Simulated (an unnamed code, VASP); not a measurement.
# AlP: VASP beside the unnamed code

```
Al P
1.0
     3.85000    0.00000    0.00000
     0.00000    6.33000    0.00000
     0.00000    0.00000   21.77980
Al P
6 6
Direct
  0.50000 0.94845 0.34591
  0.00000 0.52150 0.36709
  0.00000 0.01196 0.47645
  0.50000 0.51196 0.52355
  0.50000 0.02149 0.63291
  0.00000 0.44844 0.65409
  0.50000 0.61366 0.31065
  0.00000 0.13799 0.37226
  0.00000 0.63545 0.47226
  0.50000 0.13546 0.52774
  0.50000 0.63798 0.62774
  0.00000 0.11366 0.68935
```

Alike in both runs: functional PBEsol; k mesh 8 × 4 × 1; occupations gaussian, width 0.03 eV; no spin polarisation.

The unnamed code relaxed the structure, and its values are those at the end. VASP's run is a single point on that final structure, the one shown.

```csv
,VASP,unnamed code
version,VASP 6.6.1,unnamed code
potentials or method,"VASP PAW PBE potentials, release 64 (Al, P), cutoff 400 eV","scalar-relativistic, plane waves, PAW"
valence electrons in the cell,48,48
```

The unnamed code gave:

- gap on the k mesh at the Fermi level (eV): 1.72
- least direct gap on the mesh (eV): 1.86
- rms of the force components (eV/Å): 0.001

Estimate VASP's values.

gap on the k mesh at the Fermi level (eV): 1.72; least direct gap on the mesh (eV): 1.86; rms of the force components (eV/Å): 0.004.

VASP's potentials were made for PBE, not for PBEsol, and the unnamed code warns of the same on its side. With one functional, cell and mesh, what is left measures potentials, basis and numerics. The unnamed code's warnings: xc potential rough in thin density.

Run times:

|  | VASP | unnamed code |
| --- | --- | --- |
| wall time | not given | 48 s |
| run on | 1 core | 4 threads |
| processor | Intel Xeon 8259CL | Intel Xeon Platinum 8488C (Sapphire Rapids) |
| launch command | `mpirun -np 1 vasp_std > vasp.out` | `dft run input.yaml --threads 4 --pin off --max-ram 10240MiB --backend cpu --events-out ev --progress --plain --runs-dir out` |

Each run was timed once on a shared host, so it is rough. The unnamed code's time covers its whole relaxation, of 7 steps. The unnamed code was a development build. These times show the scale of the cost.
